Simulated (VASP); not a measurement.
# MgSi64 (a cell with a defect) in VASP: further runs, part 2 of 2

VASP 6.6.1. Earlier steps stand in the parts before.

## (3) Electric field gradients, r2SCAN

POSCAR

```
MgSi64
1.0
   10.8620000000      0.0000000000      0.0000000000
    0.0000000000     10.8620000000      0.0000000000
    0.0000000000      0.0000000000     10.8620000000
Mg Si
1 64
Direct
    0.8750000000      0.8750000000      0.8750000000
    0.0078402346      0.0078402346      0.0078402346
   -0.0012010540      0.2520421561      0.2520421561
    0.2520421561     -0.0012010540      0.2520421561
    0.2520421561      0.2520421561     -0.0012010540
    0.1317268544      0.1317268544      0.1317268544
    0.1255071104      0.3750000000      0.3750000000
    0.3750000000      0.1255071104      0.3750000000
    0.3750000000      0.3750000000      0.1255071104
    0.0006391972      0.0006391972      0.4987865262
    0.0006391972      0.2512134738      0.7493608028
    0.2512134738      0.0006391972      0.7493608028
    0.2502530404      0.2502530404      0.4997469596
    0.1252026273      0.1252026273      0.6247973727
    0.1248906186      0.3750000000      0.8750000000
    0.3750000000      0.1248906186      0.8750000000
    0.3750000000      0.3750000000      0.6244928896
    0.0006391972      0.4987865262      0.0006391972
    0.0006391972      0.7493608028      0.2512134738
    0.2502530404      0.4997469596      0.2502530404
    0.2512134738      0.7493608028      0.0006391972
    0.1252026273      0.6247973727      0.1252026273
    0.1248906186      0.8750000000      0.3750000000
    0.3750000000      0.6244928896      0.3750000000
    0.3750000000      0.8750000000      0.1248906186
   -0.0012010540      0.4979578439      0.4979578439
    0.0078402346      0.7421597654      0.7421597654
    0.2520421561      0.4979578439      0.7512010540
    0.2520421561      0.7512010540      0.4979578439
    0.1317268544      0.6182731456      0.6182731456
    0.1287562072      0.8750000000      0.8750000000
    0.3750000000      0.6251093814      0.8750000000
    0.3750000000      0.8750000000      0.6251093814
    0.4987865262      0.0006391972      0.0006391972
    0.4997469596      0.2502530404      0.2502530404
    0.7493608028      0.0006391972      0.2512134738
    0.7493608028      0.2512134738      0.0006391972
    0.6247973727      0.1252026273      0.1252026273
    0.6244928896      0.3750000000      0.3750000000
    0.8750000000      0.1248906186      0.3750000000
    0.8750000000      0.3750000000      0.1248906186
    0.4979578439     -0.0012010540      0.4979578439
    0.4979578439      0.2520421561      0.7512010540
    0.7421597654      0.0078402346      0.7421597654
    0.7512010540      0.2520421561      0.4979578439
    0.6182731456      0.1317268544      0.6182731456
    0.6251093814      0.3750000000      0.8750000000
    0.8750000000      0.1287562072      0.8750000000
    0.8750000000      0.3750000000      0.6251093814
    0.4979578439      0.4979578439     -0.0012010540
    0.4979578439      0.7512010540      0.2520421561
    0.7512010540      0.4979578439      0.2520421561
    0.7421597654      0.7421597654      0.0078402346
    0.6182731456      0.6182731456      0.1317268544
    0.6251093814      0.8750000000      0.3750000000
    0.8750000000      0.6251093814      0.3750000000
    0.8750000000      0.8750000000      0.1287562072
    0.4997469596      0.4997469596      0.4997469596
    0.4987865262      0.7493608028      0.7493608028
    0.7493608028      0.4987865262      0.7493608028
    0.7493608028      0.7493608028      0.4987865262
    0.6247973727      0.6247973727      0.6247973727
    0.6212437928      0.8750000000      0.8750000000
    0.8750000000      0.6212437928      0.8750000000
    0.8750000000      0.8750000000      0.6212437928
```

INCAR.step1

```
SYSTEM = MgSi64
PREC = Accurate
ENCUT = 520
ISMEAR = 0
SIGMA = 0.01
LREAL = Auto
LASPH = .True.
NELM = 80
NBANDS = 167
GGA = PE
ALGO = Normal
EDIFF = 1E-4
LWAVE = .True.
LCHARG = .False.
LUSENCCL = .False.
```

INCAR.step2

```
SYSTEM = MgSi64
PREC = Accurate
ENCUT = 520
EDIFF = 1E-8
ISMEAR = 0
SIGMA = 0.01
LREAL = Auto
LASPH = .True.
NELM = 80
ALGO = Normal
ISIF = 2
LWAVE = .False.
LCHARG = .False.
METAGGA = R2SCAN
LMIXTAU = .True.
LEFG = .True.
NBANDS = 167
ISTART = 1
LUSENCCL = .False.
```

KPOINTS

```
Automatic mesh
0
Gamma
  2 2 2
  0.5 0.5 0.5
```

Potentials or basis: VASP PAW PBE potentials, release 64 (Mg, Si).

Launch:

```
cat potpaw_PBE.64/Mg/POTCAR potpaw_PBE.64/Si/POTCAR > POTCAR
cp INCAR.step1 INCAR
mpirun -np 1 vasp_std > vasp.out
cp INCAR.step2 INCAR
mpirun -np 1 vasp_std > vasp.out
```

OUTCAR:

```text
SYSTEM = MgSi64
   PREC = Accurate
   ENCUT = 520
   EDIFF = 1E-8
   ISMEAR = 0
   LREAL = Auto
   LASPH = .True.
   NELM = 80
   ISIF = 2
   METAGGA = R2SCAN
   ISTART = 1

 ion  position               nearest neighbor table
   1  0.875  0.875  0.875-   2 2.50  27 2.50  44 2.50  53 2.50  48 2.76  31 2.76  57 2.76  63 2.76
                            64 2.76  65 2.76
   2  0.008  0.008  0.008-   6 2.33  31 2.43  48 2.43  57 2.43   1 2.50
   3  0.999  0.252  0.252-   7 2.34  40 2.35  41 2.35   6 2.35
   4  0.252  0.999  0.252-   8 2.34  23 2.35  25 2.35   6 2.35
   5  0.252  0.252  0.999-   9 2.34  15 2.35  16 2.35   6 2.35
   6  0.132  0.132  0.132-   2 2.33   3 2.35   4 2.35   5 2.35
   7  0.126  0.375  0.375-   3 2.34  26 2.34  20 2.35  13 2.35
   8  0.375  0.126  0.375-   4 2.34  42 2.34  35 2.35  13 2.35
[... 43 lines left out ...]
  52  0.751  0.498  0.252-  39 2.34  41 2.35  56 2.35  54 2.35
  53  0.742  0.742  0.008-  54 2.33  57 2.43  63 2.43  64 2.43   1 2.50
  54  0.618  0.618  0.132-  53 2.33  51 2.35  52 2.35  50 2.35
  55  0.625  0.875  0.375-  36 2.34  61 2.34  51 2.35  42 2.35
  56  0.875  0.625  0.375-  19 2.34  61 2.34  52 2.35  26 2.35
  57  0.875  0.875  0.129-  19 2.34  36 2.34   2 2.43  53 2.43   1 2.76
  58  0.500  0.500  0.500-  17 2.35  24 2.35  39 2.35  62 2.35
  59  0.499  0.749  0.749-  32 2.34  33 2.34  63 2.34  62 2.35
  60  0.749  0.499  0.749-  47 2.34  49 2.34  64 2.34  62 2.35
  61  0.749  0.749  0.499-  55 2.34  56 2.34  65 2.34  62 2.35
  62  0.625  0.625  0.625-  59 2.35  60 2.35  61 2.35  58 2.35
  63  0.621  0.875  0.875-  34 2.34  59 2.34  53 2.43  44 2.43   1 2.76
  64  0.875  0.621  0.875-  18 2.34  60 2.34  53 2.43  27 2.43   1 2.76
  65  0.875  0.875  0.621-  10 2.34  61 2.34  44 2.43  27 2.43   1 2.76

  LATTYP: Found a simple cubic cell.
 ALAT       =    10.8620000000

  Lattice vectors:

 A1 = (  10.8620000000,   0.0000000000,   0.0000000000)
 A2 = (   0.0000000000,  10.8620000000,   0.0000000000)
 A3 = (   0.0000000000,   0.0000000000,  10.8620000000)

Analysis of symmetry for initial positions (statically):
[... 448 lines left out ...]

 POSITION                                       TOTAL-FORCE (eV/Angst)
 -----------------------------------------------------------------------------------
      9.50425      9.50425      9.50425        -0.000000      0.000000     -0.000000
      0.08516      0.08516      0.08516        -0.050536     -0.050536     -0.050536
     10.84895      2.73768      2.73768         0.018033     -0.003927     -0.003927
      2.73768     10.84895      2.73768        -0.003927      0.018033     -0.003927
      2.73768      2.73768     10.84895        -0.003927     -0.003927      0.018033
      1.43082      1.43082      1.43082        -0.029103     -0.029103     -0.029103
[... 57 lines left out ...]
      9.50425      6.74795      9.50425        -0.000000     -0.012481     -0.000000
      9.50425      9.50425      6.74795        -0.000000      0.000000     -0.012481
 -----------------------------------------------------------------------------------
    total drift:                                0.000000      0.000000     -0.000000

  FREE ENERGIE OF THE ION-ELECTRON SYSTEM (eV)
  ---------------------------------------------------
  free  energy   TOTEN  =      -563.1239680602 eV

  energy  without entropy=     -563.1239680602  energy(sigma->0) =     -563.12396806

 Electric field gradients (V/A^2)
---------------------------------------------------------------------
 ion       V_xx      V_yy      V_zz      V_xy      V_xz      V_yz
---------------------------------------------------------------------
   1       0.000     0.000     0.000     0.000     0.000    -0.000
   2      -0.000    -0.000    -0.000   -16.822   -16.822   -16.822
   3      -1.420     0.710     0.710    -2.186    -2.186     0.962
   4       0.710    -1.420     0.710    -2.186     0.962    -2.186
   5       0.710     0.710    -1.420     0.962    -2.186    -2.186
   6      -0.000    -0.000    -0.000    10.362    10.362    10.362
[... 57 lines left out ...]
  64      -0.459     0.919    -0.459     0.000   -15.648     0.000
  65      -0.459    -0.459     0.919   -15.648     0.000     0.000
---------------------------------------------------------------------

 Electric field gradients after diagonalization (V/A^2)
 (convention: |V_zz| > |V_xx| > |V_yy|)
----------------------------------------------------------------------
 ion       V_xx      V_yy      V_zz     asymmetry (V_yy - V_xx)/ V_zz
----------------------------------------------------------------------
   1       0.000     0.000     0.000      -0.208
   2      16.822    16.822   -33.643       0.000
   3      -3.330    -0.252     3.582       0.859
   4      -3.330    -0.252     3.582       0.859
   5      -3.330    -0.252     3.582       0.859
   6     -10.362   -10.362    20.725       0.000
[... 57 lines left out ...]
  64      15.188     0.919   -16.107       0.886
  65      15.188     0.919   -16.107       0.886
----------------------------------------------------------------------

           NMR quadrupolar parameters

 Cq : quadrupolar parameter    Cq=e*Q*V_zz/h
 eta: asymmetry parameters     (V_yy - V_xx)/ V_zz
 Q  : nuclear electric quadrupole moment in mb (millibarn)
----------------------------------------------------------------------
 ion       Cq(MHz)       eta       Q (mb)
----------------------------------------------------------------------
   1       0.000      -0.208       1.000
   2      -0.081       0.000       1.000
   3       0.009       0.859       1.000
   4       0.009       0.859       1.000
   5       0.009       0.859       1.000
   6       0.050       0.000       1.000
[... 57 lines left out ...]
  64      -0.039       0.886       1.000
  65      -0.039       0.886       1.000
----------------------------------------------------------------------
```

OUTCAR.step1:

```text
SYSTEM = MgSi64
   PREC = Accurate
   ENCUT = 520
   ISMEAR = 0
   LREAL = Auto
   LASPH = .True.
[... 538 lines left out ...]
      1.43082      1.43082      1.43082        -0.003360     -0.003360     -0.003360
[... 57 lines left out ...]
      9.50425      6.74795      9.50425         0.000000      0.005292      0.000000
      9.50425      9.50425      6.74795         0.000000      0.000000      0.005292
 -----------------------------------------------------------------------------------
    total drift:                               -0.000000     -0.000000      0.000000

  FREE ENERGIE OF THE ION-ELECTRON SYSTEM (eV)
  ---------------------------------------------------
  free  energy   TOTEN  =      -346.1020342818 eV

  energy  without entropy=     -346.1020342818  energy(sigma->0) =     -346.10203428
```

Wall time 3.1 min (1 × NVIDIA H100 80GB with 1 thread of Intel Xeon Platinum 8481C at 2.70GHz (Sapphire Rapids), shared host); peak memory 1.9 GiB.

What came out:

| Quantity | Value |
| --- | --- |
| Free energy | -563.1240 eV |
| Pressure | 1.2 GPa |
| Largest force | 0.088 eV/Å |
| Largest electric field gradient by atom | Mg +0.0; Si -33.6, +3.6, +20.7, +0.3, +5.6, +0.1, -1.1, -0.9, -16.1 (each value once) V/Å² |

Forces on the atoms (eV/Å):
```
Mg   0.000  0.000  0.000
Si  -0.051 -0.051 -0.051
Si   0.018 -0.004 -0.004
Si  -0.004  0.018 -0.004
Si  -0.004 -0.004  0.018
Si  -0.029 -0.029 -0.029
Si  -0.019  0.000  0.000
Si   0.000 -0.019  0.000
Si   0.000  0.000 -0.019
Si  -0.004 -0.004  0.003
Si  -0.004 -0.003  0.004
Si  -0.003 -0.004  0.004
Si   0.002  0.002 -0.002
Si  -0.002 -0.002  0.002
Si   0.005  0.000  0.000
Si   0.000  0.005  0.000
Si   0.000  0.000  0.019
Si  -0.004  0.003 -0.004
Si  -0.004  0.004 -0.003
Si   0.002 -0.002  0.002
Si  -0.003  0.004 -0.004
Si  -0.002  0.002 -0.002
Si   0.005  0.000  0.000
Si   0.000  0.019  0.000
Si   0.000  0.000  0.005
Si   0.018  0.004  0.004
Si  -0.051  0.051  0.051
Si  -0.004  0.004 -0.018
Si  -0.004 -0.018  0.004
Si  -0.029  0.029  0.029
Si   0.012  0.000  0.000
Si   0.000 -0.005  0.000
Si   0.000  0.000 -0.005
Si   0.003 -0.004 -0.004
Si  -0.002  0.002  0.002
Si   0.004 -0.004 -0.003
Si   0.004 -0.003 -0.004
Si   0.002 -0.002 -0.002
Si   0.019  0.000  0.000
Si   0.000  0.005  0.000
Si   0.000  0.000  0.005
Si   0.004  0.018  0.004
Si   0.004 -0.004 -0.018
Si   0.051 -0.051  0.051
Si  -0.018 -0.004  0.004
Si   0.029 -0.029  0.029
Si  -0.005  0.000  0.000
Si   0.000  0.012  0.000
Si   0.000  0.000 -0.005
Si   0.004  0.004  0.018
Si   0.004 -0.018 -0.004
Si  -0.018  0.004 -0.004
Si   0.051  0.051 -0.051
Si   0.029  0.029 -0.029
Si  -0.005  0.000  0.000
Si   0.000 -0.005  0.000
Si   0.000  0.000  0.012
Si  -0.002 -0.002 -0.002
Si   0.003  0.004  0.004
Si   0.004  0.003  0.004
Si   0.004  0.004  0.003
Si   0.002  0.002  0.002
Si  -0.012  0.000  0.000
Si   0.000 -0.012  0.000
Si   0.000  0.000 -0.012
```

Levels at points of the mesh, in eV from the Fermi level:
| k point | band 126 | band 127 | band 128 | band 129 | band 130 | band 131 | band 132 | band 133 |
| --- | --- | --- | --- | --- | --- | --- | --- | --- |
| (0.25, 0.25, 0.25) | -1.81 | -1.32 | -1.32 | -0.07 | 0.05 | 0.05 | 0.44 | 0.50 |

Electric field gradients, principal values (V/Å²):
```tsv
atom	least	middle	greatest (by size)
1 Mg	0.000	0.000	0.000
2 Si	16.822	16.822	-33.643
3 Si	-0.252	-3.330	3.582
4 Si	-0.252	-3.330	3.582
5 Si	-0.252	-3.330	3.582
6 Si	-10.362	-10.362	20.725
7 Si	-0.120	-0.158	0.278
8 Si	-0.120	-0.158	0.278
9 Si	-0.120	-0.158	0.278
10 Si	-2.319	-3.241	5.560
11 Si	-2.319	-3.241	5.560
12 Si	-2.319	-3.241	5.560
13 Si	-0.027	-0.027	0.054
14 Si	0.555	0.555	-1.111
15 Si	0.360	0.553	-0.912
16 Si	0.360	0.553	-0.912
17 Si	-0.120	-0.158	0.278
18 Si	-2.319	-3.241	5.560
19 Si	-2.319	-3.241	5.560
20 Si	-0.027	-0.027	0.054
21 Si	-2.319	-3.241	5.560
22 Si	0.555	0.555	-1.111
23 Si	0.360	0.553	-0.912
24 Si	-0.120	-0.158	0.278
25 Si	0.360	0.553	-0.912
26 Si	-0.252	-3.330	3.582
27 Si	16.822	16.822	-33.643
28 Si	-0.252	-3.330	3.582
29 Si	-0.252	-3.330	3.582
30 Si	-10.362	-10.362	20.725
31 Si	0.919	15.188	-16.107
32 Si	0.360	0.553	-0.912
33 Si	0.360	0.553	-0.912
34 Si	-2.319	-3.241	5.560
35 Si	-0.027	-0.027	0.054
36 Si	-2.319	-3.241	5.560
37 Si	-2.319	-3.241	5.560
38 Si	0.555	0.555	-1.111
39 Si	-0.120	-0.158	0.278
40 Si	0.360	0.553	-0.912
41 Si	0.360	0.553	-0.912
42 Si	-0.252	-3.330	3.582
43 Si	-0.252	-3.330	3.582
44 Si	16.822	16.822	-33.643
45 Si	-0.252	-3.330	3.582
46 Si	-10.362	-10.362	20.725
47 Si	0.360	0.553	-0.912
48 Si	0.919	15.188	-16.107
49 Si	0.360	0.553	-0.912
50 Si	-0.252	-3.330	3.582
51 Si	-0.252	-3.330	3.582
52 Si	-0.252	-3.330	3.582
53 Si	16.822	16.822	-33.643
54 Si	-10.362	-10.362	20.725
55 Si	0.360	0.553	-0.912
56 Si	0.360	0.553	-0.912
57 Si	0.919	15.188	-16.107
58 Si	-0.027	-0.027	0.054
59 Si	-2.319	-3.241	5.560
60 Si	-2.319	-3.241	5.560
61 Si	-2.319	-3.241	5.560
62 Si	0.555	0.555	-1.111
63 Si	0.919	15.188	-16.107
64 Si	0.919	15.188	-16.107
65 Si	0.919	15.188	-16.107
```

Caveat: without QUAD_EFG the Cq values of the log hold for a quadrupole moment of 1 mb, not for the nuclei; the PAW data sets were made with another functional, which shifts forces and pressure a little.
